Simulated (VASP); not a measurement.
Set up this calculation in VASP 6.6.1, as the native input.

```
Task                   : single point
Functional             : PBE
Dispersion             : D3(BJ)
Potentials or basis    : VASP PAW PBE potentials, release 64 (B, N, C, O)
Cutoff                 : 520 eV
k mesh                 : 1 × 1 × 1
Occupations            : fermi-dirac, width 0.05 eV
Spin                   : no spin polarisation
Dipole correction      : no
Further INCAR settings : LREAL = Auto; ALGO = Normal; EDIFF = 1e-06; NBANDS = 95; NELMDL = -8
```

The structure of B16CN16O2 lies in POSCAR:

```
B16CN16O2
1.0
   10.0400000000      0.0000000000      0.0000000000
   -5.0200000000      8.6948950000      0.0000000000
    0.0000000000      0.0000000000     12.0000000000
B N C O
16 16 1 2
Direct
   -0.0038996661      0.0056237436      0.0759788327
   -0.0039168906      0.2556097474      0.0763462272
   -0.0039420027      0.5056579105      0.0762444743
   -0.0038962323      0.7556842920      0.0756721066
    0.2460485241      0.0056084917      0.0754632927
    0.2460918167      0.2556085351      0.0761983680
    0.2461114724      0.5056367825      0.0761875608
    0.2459283053      0.7556563834      0.0754843006
    0.4961301496      0.0058018699      0.0749585982
    0.4960878529      0.2556723592      0.0757440292
    0.4961451398      0.5056549836      0.0760412912
    0.4962881179      0.7556274197      0.0753759736
    0.7461188705      0.0055633234      0.0756087072
    0.7461223495      0.2556933792      0.0760512328
    0.7461112337      0.5056887316      0.0760912473
    0.7461271994      0.7556716767      0.0755488804
    0.1627753817      0.0889744960      0.0759596910
    0.1627696507      0.3389915768      0.0763898763
    0.1627867377      0.5890171268      0.0761922200
    0.1627541405      0.8389801763      0.0749830260
    0.4127810384      0.0889932735      0.0750929381
    0.4127700271      0.3389907202      0.0760897839
    0.4127833226      0.5890115468      0.0759447417
    0.4127833545      0.8389975118      0.0757486882
    0.6627329561      0.0889608498      0.0757152340
    0.6627622563      0.3389740149      0.0760582935
    0.6627679738      0.5889835333      0.0758779794
    0.6627914928      0.8389793669      0.0747590637
    0.9127516644      0.0889727538      0.0760728607
    0.9127621573      0.3389842502      0.0763605629
    0.9127695137      0.5889841237      0.0760244934
    0.9127683538      0.8389815888      0.0757104069
    0.4383523726      0.8781880721      0.3455614995
    0.5435614460      0.8580258919      0.3457281919
    0.3332207203      0.8984725972      0.3460675259
```

These files were run (other wordings do the same):

INCAR

```
ALGO = Normal
EDIFF = 1E-6
ENCUT = 520
GGA = PE
GGA_COMPAT = False
ISIF = 2
ISMEAR = -1
IVDW = 12
LASPH = True
LCHARG = False
LREAL = Auto
LWAVE = False
NBANDS = 95
NELM = 120
NELMDL = -8
PREC = Accurate
SIGMA = 0.05
```

KPOINTS

```
k-points
0
Gamma
  1 1 1
```

Potentials or basis: VASP PAW PBE potentials, release 64 (B, N, C, O).

Run with:

```sh
$ cat potpaw_PBE.64/B/POTCAR potpaw_PBE.64/N/POTCAR potpaw_PBE.64/C/POTCAR potpaw_PBE.64/O/POTCAR > POTCAR
$ mpirun -np 1 vasp_gam > vasp.out
```

Results of the run:

```
Largest force              : 0.618 eV/Å
Band gap on the k mesh     : 5.32 eV
Dispersion energy per atom : -0.076 eV
```

Caveat: the k points lie up to 0.72 Å⁻¹ apart; there is no dipole correction, which matters where the two faces differ.

Run time: 6.8 min on 1 thread of Intel Xeon 8481C, with other jobs on the host, peak memory 1 GiB.
